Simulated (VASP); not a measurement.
A run of VASP 6.6.1 is set up as follows.

File INCAR:

```
PREC = Accurate
ENCUT = 600
EDIFF = 1E-6
ISMEAR = 1
SIGMA = 0.05
LREAL = F
LASPH = T
NELM = 120
ALGO = Normal
ISIF = 2
LWAVE = F
LCHARG = F
GGA = PE
NBANDS = 16
GGA_COMPAT = F
```

File KPOINTS:

```
Automatic mesh
0
Gamma
  8 8 8
```

Contents of POSCAR:

```
GaN
1.0
    0.0000000000      2.1085152350      2.1085152350
    2.1085152350      0.0000000000      2.1085152350
    2.1085152350      2.1085152350      0.0000000000
Ga N
1 1
Direct
    0.0000000000      0.0000000000      0.0000000000
    0.5000000000      0.5000000000      0.5000000000
```

Potentials or basis: VASP PAW PBE potentials, release 64 (Ga_d, N).

Run with:

```console
$ cat potpaw_PBE.64/Ga_d/POTCAR potpaw_PBE.64/N/POTCAR > POTCAR
$ mpirun -np 1 vasp_std > vasp.out
```

Q: Predict the band gap on the k mesh.

A: 0.65 eV (least direct gap 2.83 eV).

Q: What does it give for the pressure?

A: 8.9 GPa.

Caveat: the cell stands under pressure; the structure was generated, so it needn't be the stable form of GaN. A k mesh can miss the band edges.

Cost: the PBE single point behind this (2 atoms in its input) took 5.6 s (wall time) on one MPI rank of Intel Xeon Platinum 8488C (Sapphire Rapids). The host was shared, so the time is rough.
